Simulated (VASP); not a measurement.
# Al in VASP: single point with PBE

Aim: the single point of Al with PBE.

All numbers are computed with VASP 6.6.1; they aren't measurements. Logs are shortened: lines on timing, memory, paths and dates and some standing lists are left out, and cuts for length are marked.

## 1. The cell of the first run

The cell holds a sublattice, 2 atoms: a = 3.117 Å, b = 3.117 Å, c = 11.753 Å, α = 90.00°, β = 90.00°, γ = 120.00°.

## 2. Single point, PBE

Input file INCAR:

```
PREC = Accurate
ENCUT = 400
EDIFF = 1E-6
ISMEAR = 0
SIGMA = 0.1
LREAL = F
LASPH = T
NELM = 120
ALGO = Normal
ISIF = 2
LWAVE = F
LCHARG = F
GGA = PE
NBANDS = 10
GGA_COMPAT = F
```

Input file KPOINTS:

```
Automatic mesh
0
Gamma
  9 9 2
```

Input file POSCAR:

```
Al
1.0
    3.1171265220      0.0000000000      0.0000000000
   -1.5585632610      2.6995107549      0.0000000000
    0.0000000000      0.0000000000     11.7526254600
Al
2
Direct
    0.6666666700      0.3333333300      0.7500000000
    0.3333333300      0.6666666700      0.2500000000
```

Potentials or basis: VASP PAW PBE potentials, release 64 (Al).

Launch:

```
$ cat potpaw_PBE.64/Al/POTCAR > POTCAR
$ mpirun -np 1 vasp_std > vasp.out
```

OUTCAR:

```text
PREC = Accurate
   ENCUT = 400
   EDIFF = 1E-6
   ISMEAR = 0
   LREAL = F
   LASPH = T
   NELM = 120
   ISIF = 2
   GGA = PE

 ion  position               nearest neighbor table
   1  0.667  0.333  0.750-
   2  0.333  0.667  0.250-

  LATTYP: Found a hexagonal cell.
 ALAT       =     3.1171265220
 C/A-ratio  =     3.7703395666

  Lattice vectors:

 A1 = (   3.1171265220,   0.0000000000,   0.0000000000)
 A2 = (  -1.5585632610,   2.6995107549,   0.0000000000)
 A3 = (   0.0000000000,   0.0000000000,  11.7526254600)

Analysis of symmetry for initial positions (statically):
=====================================================================
 Subroutine PRICEL returns:
 Original cell was already a primitive cell.

 Routine SETGRP: Setting up the symmetry group for a
 hexagonal supercell.

 Subroutine GETGRP returns: Found 24 space group operations
 (whereof 12 operations were pure point group operations)
 out of a pool of 24 trial point group operations.

The static configuration has the point symmetry D_3d.
 The point group associated with its full space group is D_6h.

Analysis of symmetry for dynamics (positions and initial velocities):
=====================================================================
 Subroutine PRICEL returns:
 Original cell was already a primitive cell.

 Routine SETGRP: Setting up the symmetry group for a
 hexagonal supercell.

 Subroutine GETGRP returns: Found 24 space group operations
 (whereof 12 operations were pure point group operations)
 out of a pool of 24 trial point group operations.

The dynamic configuration has the point symmetry D_3d.
 The point group associated with its full space group is D_6h.

 Subroutine INISYM returns: Found 24 space group operations
 (whereof 12 operations are pure point group operations),
 and found     1 'primitive' translations

----------------------------------------------------------------------------------------

                                     Primitive cell

  volume of cell :      98.8950

  direct lattice vectors                    reciprocal lattice vectors
     3.117126522  0.000000000  0.000000000     0.320808281  0.185218747  0.000000000
    -1.558563261  2.699510755  0.000000000     0.000000000  0.370437494  0.000000000
     0.000000000  0.000000000 11.752625460     0.000000000  0.000000000  0.085087371

  length of vectors
     3.117126522  3.117126522 11.752625460     0.370437494  0.370437494  0.085087371

  position of ions in fractional coordinates (direct lattice)
     0.666666670  0.333333330  0.750000000
     0.333333330  0.666666670  0.250000000

  ion indices of the primitive-cell ions
   primitive index   ion index
                 1           1
                 2           2

----------------------------------------------------------------------------------------

 KPOINTS: Automatic mesh

Automatic generation of k-mesh.
 Grid dimensions read from file:
 generate k-points for:    9    9    2

 Generating k-lattice:

  Cartesian coordinates                     Fractional coordinates (reciprocal lattice)
     0.035645365  0.020579861  0.000000000     0.111111111  0.000000000  0.000000000
     0.000000000  0.041159722  0.000000000     0.000000000  0.111111111  0.000000000
     0.000000000  0.000000000  0.042543685     0.000000000  0.000000000  0.500000000

  Length of vectors
     0.041159722  0.041159722  0.042543685

  Shift w.r.t. Gamma in fractional coordinates (k-lattice)
     0.000000000  0.000000000  0.000000000

 Subroutine IBZKPT returns following result:
 ===========================================

 Found     24 irreducible k-points:

 Following reciprocal coordinates:
            Coordinates               Weight
  0.000000  0.000000  0.000000      1.000000
  0.111111 -0.000000  0.000000      6.000000
  0.222222 -0.000000  0.000000      6.000000
  0.333333 -0.000000  0.000000      6.000000
  0.444444 -0.000000  0.000000      6.000000
  0.111111  0.111111  0.000000      6.000000
[... 16 lines left out ...]
  0.333333  0.222222  0.500000     12.000000
  0.333333  0.333333  0.500000      2.000000
   k-points           NKPTS =     24   k-points in BZ     NKDIM =     24   number of bands    NBANDS=     10
   number of dos      NEDOS =    301   number of ions     NIONS =      2
   total plane-waves  NPLWV =  32000
   dimension x,y,z NGX =    20 NGY =   20 NGZ =   80
   dimension x,y,z NGXF=    40 NGYF=   40 NGZF=  160
   ions per type =               2
   NGX,Y,Z   is equivalent  to a cutoff of  10.67, 10.67, 11.32 a.u.
   NGXF,Y,Z  is equivalent  to a cutoff of  21.33, 21.33, 22.63 a.u.
 SYSTEM =  unknown system
   PREC   = accura    normal or accurate (medium, high low for compatibility)
   ISTART =      0    job   : 0-new  1-cont  2-samecut
   ICHARG =      2    charge: 1-file 2-atom 10-const
   ISPIN  =      1    spin polarized calculation?
   LNONCOLLINEAR =      F non collinear calculations
   LSORBIT =      F    spin-orbit coupling
   LASPH  =      T    aspherical Exc in radial PAW
   ENCUT  =  400.0 eV  29.40 Ry    5.42 a.u.   5.08  5.08 19.17*2*pi/ulx,y,z
   NELM   =    120;   NELMIN=  2; NELMDL= -5     # of ELM steps
   EDIFF  = 0.1E-05   stopping-criterion for ELM
   LREAL  =      F    real-space projection
   EDIFFG = 0.1E-04   stopping-criterion for IOM
   NSW    =      0    number of steps for IOM
   IBRION =     -1    ionic relax: 0-MD 1-quasi-New 2-CG
   NFREE  =      0    steps in history (QN), initial steepest desc. (CG)
   ISIF   =      2    stress and relaxation
   ISYM   =      2    0-nonsym 1-usesym 2-fastsym
   POTIM  = 0.5000    time-step for ionic-motion
   TEBEG  =    0.0;   TEEND  =   0.0 temperature during run
   PSTRESS=    0.0 pullay stress
   NELECT =       6.0000    total number of electrons
   NUPDOWN=      -1.0000    fix difference up-down
   EMIN   =  10.00;   EMAX   =-10.00  energy-range for DOS
   EFERMI =   0.00;   METHOD = LEGACY
   ISMEAR =     0;   SIGMA  =   0.10  broadening in eV -4-tet -1-fermi 0-gaus
   EFERMI_NEDOS =   21; number of points for ismear=-14 and -15
   IALGO  =     38    algorithm
   IMIX   =      4    mixing-type and parameters
     AMIX     =   0.40;   BMIX     =  1.00
     AMIX_MAG =   1.60;   BMIX_MAG =  1.00
  volume/ion in A,a.u.               =      49.45       333.69
  Fermi-wavevector in a.u.,A,eV,Ry     =   0.643281  1.215624  5.630226  0.413810
  Thomas-Fermi vector in A             =   1.710228
   LORBIT       =      0    0 simple, 1 ext, 2 COOP (PROOUT), +10 PAW based schemes
   GGA     = PE    functional components
   LHFCALC =     F    Hartree Fock is set to
   AEXX    =    0.0000 exact exchange contribution
   IVDW    =     0    specifies the selected vdW correction
   LEPSILON=     F    determine dielectric tensor
   LRPA    =     F    only Hartree local field effects (RPA)
 non-spin polarized calculation
 Gauss-broadening in eV      SIGMA  =   0.10
  energy-cutoff  :      400.00
  volume of cell :       98.90
 maximum number of plane-waves:      1818
   NGX = 11   NGY = 11   NGZ = 39

 number of electron       6.0000000 magnetization

 Free energy of the ion-electron system (eV)
  ---------------------------------------------------
  ext. energy  EPLUGINS =         0.00000000
  ---------------------------------------------------
  free energy    TOTEN  =        -5.23913579 eV

  energy without entropy =       -5.22248435  energy(sigma->0) =       -5.23081007

 E-fermi :   0.1303     XC(G=0):  -5.9584

 val. band max:        0.0993462679   @ k =   0.2222  -0.0000   0.5000
 cond. band min:       0.2568570363   @ k =   0.1111   0.1111   0.0000
 fundamental gap:      0.1575107684
 Fermi energy:         0.1302882765

 k-point     1 :       0.0000    0.0000    0.0000
  band No.  band energies     occupation
      1      -6.7914      2.00000
      2      -6.7393      2.00000
      3      -1.1617      2.00000
      4      -0.4485      2.00000
      5       2.8661      0.00000
      6       6.3020      0.00000
      7       6.4278      0.00000
      8      10.5739      0.00000
      9      10.5791      0.00000
     10      10.5830      0.00000

 k-point     2 :       0.1111   -0.0000    0.0000
  band No.  band energies     occupation
      1      -6.5419      2.00000
      2      -6.4899      2.00000
      3      -0.9209      2.00000
      4      -0.2128      2.00000
      5       3.1129      0.00000
      6       6.5382      0.00000
      7       6.5586      0.00000
      8       8.2103      0.00000
      9       8.3990      0.00000
     10       9.4561      0.00000

 k-point     3 :       0.2222   -0.0000    0.0000
  band No.  band energies     occupation
      1      -5.7962      2.00000
      2      -5.7445      2.00000
      3      -0.2017      2.00000
      4       0.4904      0.00000
      5       3.8000      0.00000
      6       4.8583      0.00000
      7       5.0580      0.00000
      8       7.2297      0.00000
      9       7.5148      0.00000
     10       8.2145      0.00000

 k-point     4 :       0.3333   -0.0000    0.0000
  band No.  band energies     occupation
      1      -4.5629      2.00000
      2      -4.5118      2.00000
      3       0.9809      0.00000
      4       1.6379      0.00000
      5       1.9218      0.00000
      6       1.9627      0.00000
      7       5.1686      0.00000
      8       7.3544      0.00000
      9       7.3788      0.00000
     10       7.6288      0.00000
[... 222 lines left out ...]
 k-point    22 :       0.2222    0.2222    0.5000
  band No.  band energies     occupation
      1      -3.8030      2.00000
      2      -3.8030      2.00000
      3       1.9560      0.00000
      4       1.9560      0.00000
      5       2.4908      0.00000
      6       2.4908      0.00000
      7       2.8050      0.00000
      8       2.8050      0.00000
      9       6.9434      0.00000
     10       6.9434      0.00000

 k-point    23 :       0.3333    0.2222    0.5000
  band No.  band energies     occupation
      1      -2.1120      2.00000
      2      -2.1120      2.00000
      3       0.0704      1.60307
      4       0.0704      1.60307
      5       2.1977      0.00000
      6       2.1977      0.00000
      7       3.3962      0.00000
      8       3.3962      0.00000
      9       6.1853      0.00000
     10       6.1853      0.00000

 k-point    24 :       0.3333    0.3333    0.5000
  band No.  band energies     occupation
      1      -0.4961      2.00000
      2      -0.4961      2.00000
      3      -0.0097      1.95228
      4      -0.0097      1.95228
      5      -0.0093      1.95164
      6      -0.0093      1.95164
      7       4.1947      0.00000
      8       4.1947      0.00000
      9       6.6414      0.00000
     10       6.6438      0.00000

------------------------ aborting loop because EDIFF is reached ----------------------------------------

  FORCE on cell =-STRESS in cart. coord.  units (eV):
  Direction    XX          YY          ZZ          XY          YZ          ZX
  --------------------------------------------------------------------------------------
  -------------------------------------------------------------------------------------
  Total       -3.8532909     -3.8532909     -0.2505232      0.0000000      0.0000000      0.0000000
  in kB      -62.4263574    -62.4263574     -4.0586735      0.0000000      0.0000000      0.0000000
  external PRESSURE =     -42.9704628 kB  Pullay stress =       0.0000000 kB

 VOLUME and BASIS-vectors are now :
 -----------------------------------------------------------------------------
  energy-cutoff  :      400.00
  volume of cell :       98.90
      direct lattice vectors                 reciprocal lattice vectors
     3.117126522  0.000000000  0.000000000     0.320808281  0.185218747  0.000000000
    -1.558563261  2.699510755  0.000000000     0.000000000  0.370437494  0.000000000
     0.000000000  0.000000000 11.752625460     0.000000000  0.000000000  0.085087371

 POSITION                                       TOTAL-FORCE (eV/Angst)
 -----------------------------------------------------------------------------------
      1.55856      0.89984      8.81447         0.000000      0.000000      0.000000
     -0.00000      1.79967      2.93816        -0.000000     -0.000000      0.000000
 -----------------------------------------------------------------------------------
    total drift:                                0.000000     -0.000000      0.000000

  FREE ENERGIE OF THE ION-ELECTRON SYSTEM (eV)
  ---------------------------------------------------
  free  energy   TOTEN  =        -5.2391357944 eV

  energy  without entropy=       -5.2224843527  energy(sigma->0) =       -5.23081007
```

It took 16 s on 1 thread of Intel Xeon 8259CL, shared host; peak memory 0.16 GiB.

Results:

- Free energy: -5.2391 eV
- Pressure: -4.3 GPa
- Band gap on the k mesh: zero (band 3 reaches 1.96 eV, above the bottom of band 4 at -1.42 eV)
